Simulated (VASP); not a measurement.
# B2C (P6/mmm) in VASP: a series of runs

Runs on B2C. Level: PBE. Tasks: single point.

All numbers are computed with VASP 6.6.1; they aren't measurements. Logs are shortened: lines on timing, memory, paths and dates and some standing lists are left out, and cuts for length are marked.

**1. The cell of the first run**

Symmetry: P6/mmm, No. 191, hexagonal system. Conventional cell: a = 3.270 Å, b = 3.270 Å, c = 1.931 Å, α = 90.00°, β = 90.00°, γ = 120.00°. B (site symmetry -6m2) has 3 C at 1.89 Å and 5 B at 1.89 to 1.93 Å within 2.5 Å. C (site symmetry 6/mmm) has 6 B at 1.89 Å and 2 C at 1.93 Å within 2.5 Å.

The cell was generated, and may not be a known phase.

**2. Single point, PBE**

File INCAR:

```
SYSTEM = B2C
  PREC = Accurate
  ENCUT = 600
  EDIFF = 1E-6
  ISMEAR = 0
  SIGMA = 0.1
  LREAL = .FALSE.
  LASPH = .TRUE.
  NELM = 120
  ALGO = Normal
  ISIF = 2
  LWAVE = .FALSE.
  LCHARG = .FALSE.
  GGA = PE
  NBANDS = 12
  GGA_COMPAT = .FALSE.
```

File KPOINTS:

```
regular mesh
0
G
  6 6 6
  0 0 0
```

File POSCAR:

```
B2C
1.0
    3.2701705191      0.0000000025      0.0000000000
   -1.6350852617      2.8320507430      0.0000000000
    0.0000000000      0.0000000000      1.9306478408
B C
2 1
Direct
    0.3333333333      0.6666666667      0.0000000000
    0.6666666667      0.3333333333      0.0000000000
    0.0000000000      0.0000000000      0.0000000000
```

Potentials or basis: VASP PAW PBE potentials, release 64 (B, C).

Command:

```console
$ cat potpaw_PBE.64/B/POTCAR potpaw_PBE.64/C/POTCAR > POTCAR
$ mpirun -np 1 vasp_std > vasp.out
```

OUTCAR:

```text
SYSTEM = B2C
   PREC = Accurate
   ENCUT = 600
   EDIFF = 1E-6
   ISMEAR = 0
   LREAL = .FALSE.
   LASPH = .TRUE.
   NELM = 120
   ISIF = 2
   GGA = PE

 ion  position               nearest neighbor table
   1  0.333  0.667  0.000-   3 1.89   2 1.89   2 1.89   3 1.89   3 1.89   2 1.89
   2  0.667  0.333  0.000-   3 1.89   1 1.89   1 1.89   3 1.89   3 1.89   1 1.89
   3  0.000  0.000  0.000-   1 1.89   2 1.89   1 1.89   2 1.89   2 1.89   1 1.89

  LATTYP: Found a hexagonal cell.
 ALAT       =     3.2701705191
 C/A-ratio  =     0.5903813974

  Lattice vectors:

 A1 = (   3.2701705191,   0.0000000025,   0.0000000000)
 A2 = (  -1.6350852617,   2.8320507430,   0.0000000000)
 A3 = (   0.0000000000,   0.0000000000,   1.9306478408)

Analysis of symmetry for initial positions (statically):
=====================================================================
 Subroutine PRICEL returns:
 Original cell was already a primitive cell.

 Routine SETGRP: Setting up the symmetry group for a
 hexagonal supercell.

 Subroutine GETGRP returns: Found 24 space group operations
 (whereof 24 operations were pure point group operations)
 out of a pool of 24 trial point group operations.

The static configuration has the point symmetry D_6h.

Analysis of symmetry for dynamics (positions and initial velocities):
=====================================================================
 Subroutine PRICEL returns:
 Original cell was already a primitive cell.

 Routine SETGRP: Setting up the symmetry group for a
 hexagonal supercell.

 Subroutine GETGRP returns: Found 24 space group operations
 (whereof 24 operations were pure point group operations)
 out of a pool of 24 trial point group operations.

The dynamic configuration has the point symmetry D_6h.

 Subroutine INISYM returns: Found 24 space group operations
 (whereof 24 operations are pure point group operations),
 and found     1 'primitive' translations

----------------------------------------------------------------------------------------

                                     Primitive cell

  volume of cell :      17.8803

  direct lattice vectors                    reciprocal lattice vectors
     3.270170519  0.000000003  0.000000000     0.305794451  0.176550509  0.000000000
    -1.635085262  2.832050743  0.000000000    -0.000000000  0.353101018  0.000000000
     0.000000000  0.000000000  1.930647841     0.000000000  0.000000000  0.517960852

  length of vectors
     3.270170519  3.270170519  1.930647841     0.353101018  0.353101018  0.517960852

  position of ions in fractional coordinates (direct lattice)
     0.333333333  0.666666667  0.000000000
     0.666666667  0.333333333  0.000000000
     0.000000000  0.000000000  0.000000000

  ion indices of the primitive-cell ions
   primitive index   ion index
                 1           1
                 2           2
                 3           3

----------------------------------------------------------------------------------------

 KPOINTS: regular mesh

Automatic generation of k-mesh.
 Grid dimensions read from file:
 generate k-points for:    6    6    6

 Generating k-lattice:

  Cartesian coordinates                     Fractional coordinates (reciprocal lattice)
     0.050965742  0.029425085  0.000000000     0.166666667 -0.000000000  0.000000000
    -0.000000000  0.058850170  0.000000000     0.000000000  0.166666667  0.000000000
     0.000000000  0.000000000  0.086326809     0.000000000  0.000000000  0.166666667

  Length of vectors
     0.058850170  0.058850170  0.086326809

  Shift w.r.t. Gamma in fractional coordinates (k-lattice)
     0.000000000  0.000000000  0.000000000

 Subroutine IBZKPT returns following result:
 ===========================================

 Found     28 irreducible k-points:

 Following reciprocal coordinates:
            Coordinates               Weight
  0.000000  0.000000  0.000000      1.000000
  0.166667  0.000000  0.000000      6.000000
  0.333333  0.000000  0.000000      6.000000
  0.500000  0.000000  0.000000      3.000000
  0.166667  0.166667  0.000000      6.000000
  0.333333  0.166667  0.000000     12.000000
[... 16 lines left out ...]
  0.166667  0.000000  0.500000      6.000000
  0.333333  0.000000  0.500000      6.000000
 [... further k-points ...]
   k-points           NKPTS =     28   k-points in BZ     NKDIM =     28   number of bands    NBANDS=     12
   number of dos      NEDOS =    301   number of ions     NIONS =      3
   total plane-waves  NPLWV =  12544
   dimension x,y,z NGX =    28 NGY =   28 NGZ =   16
   dimension x,y,z NGXF=    56 NGYF=   56 NGZF=   32
   ions per type =               2   1
   NGX,Y,Z   is equivalent  to a cutoff of  14.23, 14.23, 13.78 a.u.
   NGXF,Y,Z  is equivalent  to a cutoff of  28.47, 28.47, 27.55 a.u.
 SYSTEM =  B2C
   PREC   = accura    normal or accurate (medium, high low for compatibility)
   ISTART =      0    job   : 0-new  1-cont  2-samecut
   ICHARG =      2    charge: 1-file 2-atom 10-const
   ISPIN  =      1    spin polarized calculation?
   LNONCOLLINEAR =      F non collinear calculations
   LSORBIT =      F    spin-orbit coupling
   LASPH  =      T    aspherical Exc in radial PAW
   ENCUT  =  600.0 eV  44.10 Ry    6.64 a.u.   6.53  6.53  3.86*2*pi/ulx,y,z
   NELM   =    120;   NELMIN=  2; NELMDL= -5     # of ELM steps
   EDIFF  = 0.1E-05   stopping-criterion for ELM
   LREAL  =      F    real-space projection
   EDIFFG = 0.1E-04   stopping-criterion for IOM
   NSW    =      0    number of steps for IOM
   IBRION =     -1    ionic relax: 0-MD 1-quasi-New 2-CG
   NFREE  =      0    steps in history (QN), initial steepest desc. (CG)
   ISIF   =      2    stress and relaxation
   ISYM   =      2    0-nonsym 1-usesym 2-fastsym
   POTIM  = 0.5000    time-step for ionic-motion
   TEBEG  =    0.0;   TEEND  =   0.0 temperature during run
   PSTRESS=    0.0 pullay stress
   NELECT =      10.0000    total number of electrons
   NUPDOWN=      -1.0000    fix difference up-down
   EMIN   =  10.00;   EMAX   =-10.00  energy-range for DOS
   EFERMI =   0.00;   METHOD = LEGACY
   ISMEAR =     0;   SIGMA  =   0.10  broadening in eV -4-tet -1-fermi 0-gaus
   EFERMI_NEDOS =   21; number of points for ismear=-14 and -15
   IALGO  =     38    algorithm
   IMIX   =      4    mixing-type and parameters
     AMIX     =   0.40;   BMIX     =  1.00
     AMIX_MAG =   1.60;   BMIX_MAG =  1.00
  volume/ion in A,a.u.               =       5.96        40.22
  Fermi-wavevector in a.u.,A,eV,Ry     =   1.348808  2.548877 24.752833  1.819282
  Thomas-Fermi vector in A             =   2.476446
   LORBIT       =      0    0 simple, 1 ext, 2 COOP (PROOUT), +10 PAW based schemes
   GGA     = PE    functional components
   LHFCALC =     F    Hartree Fock is set to
   AEXX    =    0.0000 exact exchange contribution
   IVDW    =     0    specifies the selected vdW correction
   LEPSILON=     F    determine dielectric tensor
   LRPA    =     F    only Hartree local field effects (RPA)
 non-spin polarized calculation
 Gauss-broadening in eV      SIGMA  =   0.10
  energy-cutoff  :      600.00
  volume of cell :       17.88
 maximum number of plane-waves:       620
 NGX is ok and might be reduce to    28

 number of electron      10.0000000 magnetization

 Free energy of the ion-electron system (eV)
  ---------------------------------------------------
  ext. energy  EPLUGINS =         0.00000000
  ---------------------------------------------------
  free energy    TOTEN  =       -17.44782712 eV

  energy without entropy =      -17.44552428  energy(sigma->0) =      -17.44667570

 E-fermi :   8.9695     XC(G=0): -13.1292

 val. band max:        8.8547798806   @ k =   0.3333   0.1667   0.3333
 cond. band min:       9.1209836290   @ k =   0.1667   0.1667   0.3333
 fundamental gap:      0.2662037484
 Fermi energy:         8.9694731567

 k-point     1 :       0.0000    0.0000    0.0000
  band No.  band energies     occupation
      1      -9.8579      2.00000
      2       3.4944      2.00000
      3       3.4944      2.00000
      4       5.1183      2.00000
      5       5.1183      2.00000
      6       6.0332      2.00000
      7      10.4739      0.00000
      8      17.0808      0.00000
      9      23.9703      0.00000
     10      25.1762      0.00000
     11      25.1762      0.00000
     12      27.4028      0.00000

 k-point     2 :       0.1667    0.0000    0.0000
  band No.  band energies     occupation
      1      -9.4637      2.00000
      2       0.3606      2.00000
      3       1.7839      2.00000
      4       4.9402      2.00000
      5       7.7212      2.00000
      6       8.7189      1.99961
      7      12.3406      0.00000
      8      17.3245      0.00000
      9      23.2052      0.00000
     10      23.7733      0.00000
     11      24.2378      0.00000
     12      26.9537      0.00000

 k-point     3 :       0.3333    0.0000    0.0000
  band No.  band energies     occupation
      1      -8.3219      2.00000
      2      -3.0398      2.00000
      3       0.3749      2.00000
      4       4.2676      2.00000
      5      11.7181      0.00000
      6      11.9570      0.00000
      7      16.4197      0.00000
      8      17.8948      0.00000
      9      19.7362      0.00000
     10      21.2146      0.00000
     11      23.3706      0.00000
     12      25.9759      0.00000
[... 286 lines left out ...]
 k-point    23 :       0.1667    0.0000    0.5000
  band No.  band energies     occupation
      1      -1.7766      2.00000
      2      -0.7897      2.00000
      3       5.8914      2.00000
      4       6.4605      2.00000
      5       8.0207      2.00000
      6      10.0112      0.00000
      7      11.6513      0.00000
      8      12.4163      0.00000
      9      16.0927      0.00000
     10      20.2460      0.00000
     11      21.8929      0.00000
     12      22.4406      0.00000

 k-point    24 :       0.3333    0.0000    0.5000
  band No.  band energies     occupation
      1      -0.9489      2.00000
      2       0.5556      2.00000
      3       3.4542      2.00000
      4       5.1635      2.00000
      5       5.7260      2.00000
      6       8.6525      1.99999
      7      12.5845      0.00000
      8      16.0245      0.00000
      9      18.3769      0.00000
     10      18.6911      0.00000
     11      23.1443      0.00000
     12      24.6156      0.00000

 [... further k-points ...]

------------------------ aborting loop because EDIFF is reached ----------------------------------------

  FORCE on cell =-STRESS in cart. coord.  units (eV):
  Direction    XX          YY          ZZ          XY          YZ          ZX
  --------------------------------------------------------------------------------------
  -------------------------------------------------------------------------------------
  Total       -0.0254509     -0.0254509      0.0018371     -0.0000000      0.0000000      0.0000000
  in kB       -2.2805464     -2.2805464      0.1646112     -0.0000000      0.0000000      0.0000000
  external PRESSURE =      -1.4654939 kB  Pullay stress =       0.0000000 kB

 VOLUME and BASIS-vectors are now :
 -----------------------------------------------------------------------------
  energy-cutoff  :      600.00
  volume of cell :       17.88
      direct lattice vectors                 reciprocal lattice vectors
     3.270170519  0.000000003  0.000000000     0.305794451  0.176550509  0.000000000
    -1.635085262  2.832050743  0.000000000    -0.000000000  0.353101018  0.000000000
     0.000000000  0.000000000  1.930647841     0.000000000  0.000000000  0.517960852

 POSITION                                       TOTAL-FORCE (eV/Angst)
 -----------------------------------------------------------------------------------
     -0.00000      1.88803      0.00000        -0.000000      0.000000     -0.000000
      1.63509      0.94402      0.00000         0.000000     -0.000000      0.000000
      0.00000      0.00000      0.00000        -0.000000      0.000000      0.000000
 -----------------------------------------------------------------------------------
    total drift:                               -0.000000      0.000000      0.000000

  FREE ENERGIE OF THE ION-ELECTRON SYSTEM (eV)
  ---------------------------------------------------
  free  energy   TOTEN  =       -17.4478271157 eV

  energy  without entropy=      -17.4455242786  energy(sigma->0) =      -17.44667570
```

It took 10 s on 1 thread of Intel Xeon (Emerald Rapids), shared host; peak memory 0.13 GiB.

What came out:

```
Free energy            : -17.4478 eV
Pressure               : -0.1 GPa
Band gap on the k mesh : zero (bands 5 and 6 overlap by 9.82 eV)
```

Levels at points of the mesh, in eV from the Fermi level:
```
           k point  band 2  band 3  band 4  band 5  band 6  band 7  band 8  band 9
(0.00, 0.00, 0.00)   -5.48   -5.48   -3.85   -3.85   -2.94    1.50    8.11   15.00
(0.50, 0.00, 0.00)  -14.01   -9.07   -4.96    5.73    6.33    7.12    8.79    9.27
(0.00, 0.00, 0.50)  -10.22   -1.15   -1.15   -0.13    1.27    1.27    2.04    6.26
(0.50, 0.00, 0.50)   -6.85   -6.80   -5.41   -4.26   -0.75    3.84    9.20    9.95
```

Caveat: the k points lie up to 0.54 Å⁻¹ apart, too coarse for converged energies and pressures of a metal.

**3. Single point, PBE**

This run uses another cell than the first one, of 6.03 Å³/atom.

File INCAR:

```
SYSTEM = B2C
  ALGO = Normal
  EDIFF = 1E-6
  ENCUT = 600
  GGA = PE
  GGA_COMPAT = .False.
  ISIF = 2
  ISMEAR = 0
  LASPH = .True.
  LCHARG = .False.
  LREAL = .False.
  LWAVE = .False.
  NBANDS = 12
  NELM = 120
  PREC = Accurate
  SIGMA = 0.1
```

File KPOINTS:

```
k-points
0
Gamma
  18 18 24
  0 0 0
```

File POSCAR:

```
B2C
1.0
    3.3232542739      0.0000000000      0.0000000000
   -1.6616271370      2.8780226245      0.0000000000
    0.0000000000      0.0000000000      1.8907673759
B C
2 1
Direct
    0.3333333333      0.6666666667      0.0000000000
    0.6666666667      0.3333333333      0.0000000000
    0.0000000000      0.0000000000      0.0000000000
```

Potentials or basis: VASP PAW PBE potentials, release 64 (B, C).

Command:

```console
$ cat potpaw_PBE.64/B/POTCAR potpaw_PBE.64/C/POTCAR > POTCAR
$ mpirun -np 1 vasp_std > vasp.out
```

Wall time 73 s (1 thread of Intel Xeon 8481C, shared host); peak memory 0.23 GiB.

It converged, with:

```yaml
Free_energy: -17.3523 eV
Pressure: -0.1 GPa
Band_gap_on_the_k_mesh: zero (bands 5 and 6 overlap by 9.29 eV)
```

Stress tensor (GPa, compression positive):
```
-0.11  0.00  0.00
 0.00 -0.11  0.00
 0.00  0.00  0.02
```

Levels at points of the mesh, in eV from the Fermi level:
| k point | band 2 | band 3 | band 4 | band 5 | band 6 | band 7 | band 8 | band 9 |
| --- | --- | --- | --- | --- | --- | --- | --- | --- |
| (0.00, 0.00, 0.00) | -5.72 | -5.72 | -4.16 | -4.16 | -3.78 | 0.61 | 9.05 | 15.09 |
| (0.50, 0.00, 0.00) | -14.11 | -9.20 | -5.55 | 4.98 | 5.63 | 6.23 | 8.03 | 9.93 |
| (0.00, 0.00, 0.50) | -10.21 | -0.93 | -0.93 | -0.81 | 1.33 | 1.48 | 1.48 | 6.03 |
| (0.50, 0.00, 0.50) | -7.01 | -6.37 | -5.55 | -3.88 | -1.28 | 3.86 | 9.04 | 9.66 |

The gap in the log of VASP goes by the Fermi energy; the results here count the filled bands.